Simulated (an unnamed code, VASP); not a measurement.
# Two plane-wave programs on PbO

```xyz
8
Lattice="5.7560 0.0000 0.0000 0.0000 5.3642 0.0000 0.0000 0.0000 4.6462" Properties=species:S:1:pos:R:3 pbc="T T T"
Pb    4.4264    2.7572    1.1615
Pb    1.3296    2.6070    3.4846
Pb    4.4264    5.2891    3.4846
Pb    1.3296    0.0751    1.1615
O     0.7598    3.1220    1.1615
O     4.9962    2.2422    3.4846
O     0.7598    4.9243    3.4846
O     4.9962    0.4399    1.1615
```

Alike in both runs: task single point; functional PBE; k mesh 5 × 5 × 6; occupations fermi-dirac, width 0.05 eV; no spin polarisation.

|  | VASP | unnamed code |
| --- | --- | --- |
| version | VASP 6.6.1 | unnamed code |
| potentials or method | VASP PAW PBE potentials, release 64 (Pb_d, O) | unnamed-code PAW |
| plane-wave cutoff (eV) | 520 | 420 |
| valence electrons in the cell | 80 | 80 |

|  | VASP | unnamed code | unnamed code less VASP |
| --- | --- | --- | --- |
| gap on the k mesh at the Fermi level (eV) | 2.01 | 2.01 | +0.004 |
| least direct gap on the mesh (eV) | 2.21 | 2.22 | +0.002 |
| pressure (GPa) | 8.8 | 8.7 | -0.07 |
| traceless stress, the component that is largest in VASP (GPa) | 6.21 | 6.02 | -0.186 |
| rms of the force components (eV/Å) | 0.783 | 0.762 | -0.0209 |

Atom by atom the forces differ by 0.025 eV/Å (rms over components).

Neither program's run includes spin-orbit coupling. Noted on the unnamed code's run: odd divisions of the mesh miss points on the zone boundary, where band edges often lie, so the gap on the mesh can be too wide.

How long it took:

- unnamed code: 5 s of wall time on 4 threads of an Arm Neoverse V1, started by `dft run input.yaml --threads 4 --pin off --max-ram 11264MiB --backend cpu --events-out ev --progress --plain --runs-dir out`.

Each run was timed once on a shared host, so it is rough. A run may also have computed things that aren't shown. The unnamed code was a development build.
